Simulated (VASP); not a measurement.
The system is TiO.

```
Ti O
1.0
     3.00943    0.00000    0.00000
    -1.50472    2.60625    0.00000
     0.00000    0.00000    2.93706
Ti O
1 1
Direct
  0.00000 0.00000 0.00000
  0.66667 0.33333 0.50000
```

Base run:

```yaml
Program: VASP 6.6.1
Functional: LDA
Potentials_or_basis: VASP PAW LDA potentials, release 64 (Ti_sv, O)
Cutoff: 600 eV
k_mesh: 7 × 7 × 6
Occupations: gaussian, width 0.05 eV
Spin: collinear spin
Starting_moments: "[1.47, 0.03] μB"
Fixed_moment: 2 μB
Hubbard_terms: Ti d U = 1.0 eV
```

Its results: pressure -19.0 GPa; site moments Ti +1.57; O +0.01 μB.

Task: The run is repeated on the same cell with these changes: fixed moment from 2 μB to 1.5 μB; moments at the start from [1.47, 0.03] to [1.11, 0.02]. What comes out?

Result: Pressure -25.8 GPa; site moments Ti +1.18; O +0.01 μB.

Caveats: the total moment is fixed, so each spin has its own Fermi level and the state may be an excited one; the stress differs along the axes, from -23 to -17 GPa (at least some runs); the cell stands under tension (at least some runs).

Timing: of two timed runs behind this (LDA+U single point; inputs of 2 atoms), the shorter took 20 s of wall time and the longer 22 s, on one MPI rank of Intel Xeon (Emerald Rapids) or Intel Xeon 8481C. Launch command: `mpirun -np 1 vasp_std > vasp.out`. The hosts were shared with other jobs, which can slow a run.
